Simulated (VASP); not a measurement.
Input of a VASP 6.6.1 run:

File POSCAR:

```
Pd
1.0
    0.0000000000      1.9535110034      1.9535110034
    1.9535110034      0.0000000000      1.9535110034
    1.9535110034      1.9535110034      0.0000000000
Pd
1
Direct
    0.0000000000      0.0000000000      0.0000000000
```

Contents of INCAR.step1:

```
SYSTEM = Pd
ALGO = Normal
EDIFF = 1E-5
ENCUT = 550
GGA = PE
GGA_COMPAT = .False.
ISMEAR = 0
LASPH = .True.
LCHARG = .False.
LREAL = .False.
LWAVE = .True.
NBANDS = 11
NELM = 120
PREC = Accurate
SIGMA = 0.05
```

File INCAR.step2:

```
SYSTEM = Pd
ALGO = Normal
EDIFF = 1E-6
ENCUT = 550
GGA_COMPAT = .False.
ISIF = 2
ISMEAR = 0
ISTART = 1
LASPH = .True.
LCHARG = .False.
LMIXTAU = .True.
LREAL = .False.
LWAVE = .False.
METAGGA = R2SCAN
NBANDS = 11
NELM = 120
PREC = Accurate
SIGMA = 0.05
```

KPOINTS

```
k-points
0
Gamma
  18 18 18
  0 0 0
```

Potentials or basis: VASP PAW PBE potentials, release 64 (Pd).

Run with:

```bash
$ cat potpaw_PBE.64/Pd/POTCAR > POTCAR
$ cp INCAR.step1 INCAR
$ mpirun -np 1 vasp_std > vasp.out
$ cp INCAR.step2 INCAR
$ mpirun -np 1 vasp_std > vasp.out
```

Q: Estimate the band gap on the k mesh.

A: Zero (bands 5 and 6 overlap by 1.65 eV).

Q: Estimate the pressure.

A: 0.6 GPa.

Caveat: the PAW data sets were made with another functional, which shifts forces and pressure a little.

The r2SCAN single point behind this took 78 s of wall time on one MPI rank of Intel Xeon 8481C. The host was shared with other jobs.
